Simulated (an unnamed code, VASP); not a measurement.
# BiTe: VASP beside the unnamed code

Contents of INCAR:

```
  ALGO = Normal
  EDIFF = 1E-6
  ENCUT = 520
  GGA = PE
  ISIF = 2
  ISMEAR = 0
  LASPH = T
  LCHARG = F
  LREAL = F
  LWAVE = F
  NBANDS = 18
  NELM = 100
  PREC = Accurate
  SIGMA = 0.05
```

Contents of KPOINTS:

```
k-points
0
Gamma
  6 6 6
```

The input POSCAR:

```
BiTe
1.0
    0.0000000000      3.5080638201      3.5080638201
    3.5080638201      0.0000000000      3.5080638201
    3.5080638201      3.5080638201      0.0000000000
Bi Te
1 1
Direct
    0.0000000000      0.0000000000      0.0000000000
    0.2500000000      0.2500000000      0.2500000000
```

Input for the unnamed code:

```yaml
crystal:
  lattice:
    - [0.0, 3.5080638201, 3.5080638201]
    - [3.5080638201, 0.0, 3.5080638201]
    - [3.5080638201, 3.5080638201, 0.0]
  atoms:
    - { symbol: Bi, position: [0.0, 0.0, 0.0] }
    - { symbol: Te, position: [0.25, 0.25, 0.25] }
basis:
  ecutwfc: 420
  ecutrho_ratio: 4
kpoints:
  mp_grid: { grid: [6, 6, 6] }
hamiltonian:
  xc: pbe
scf:
  occupations: { method: gaussian, width: 0.05 }
output:
  forces: true
  stress: true
  eigenvalues: true
```

Alike in both runs: task single point; functional PBE; k mesh 6 × 6 × 6; occupations gaussian, width 0.05 eV; no spin polarisation.

|  | VASP | unnamed code |
| --- | --- | --- |
| version | VASP 6.6.1 | unnamed code |
| potentials or method | VASP PAW PBE potentials, release 64 (Bi_d, Te) | scalar-relativistic, plane waves, PAW |
| plane-wave cutoff (eV) | 520 | 420 |
| valence electrons in the cell | 21 | 31 |

|  | VASP | unnamed code | unnamed code less VASP |
| --- | --- | --- | --- |
| gap on the k mesh at the Fermi level (eV) | none | none | - |
| pressure (GPa) | 3.2 | 3.2 | +0.03 |

A gap of «none» marks a metal or a gap that the smearing closes. The functional is the same, so the differences come from potentials, cutoffs and numerics. VASP's potentials hold 21 valence electrons a cell and the unnamed code's 31, so a difference there can come from the potentials and not from the codes.

Spin-orbit coupling is off throughout.

Cost of the runs:

- unnamed code: 1.6 s of wall time on 2 threads of an Arm Neoverse V1, started by `dft run input.yaml --threads 2 --pin off --max-ram 2662MiB --backend cpu --events-out ev --progress --plain --runs-dir out`.

Each time is that of a single run on a shared host, so it is rough. A run may also have computed things that aren't shown. The unnamed code was a development build. These times show the scale of the cost.
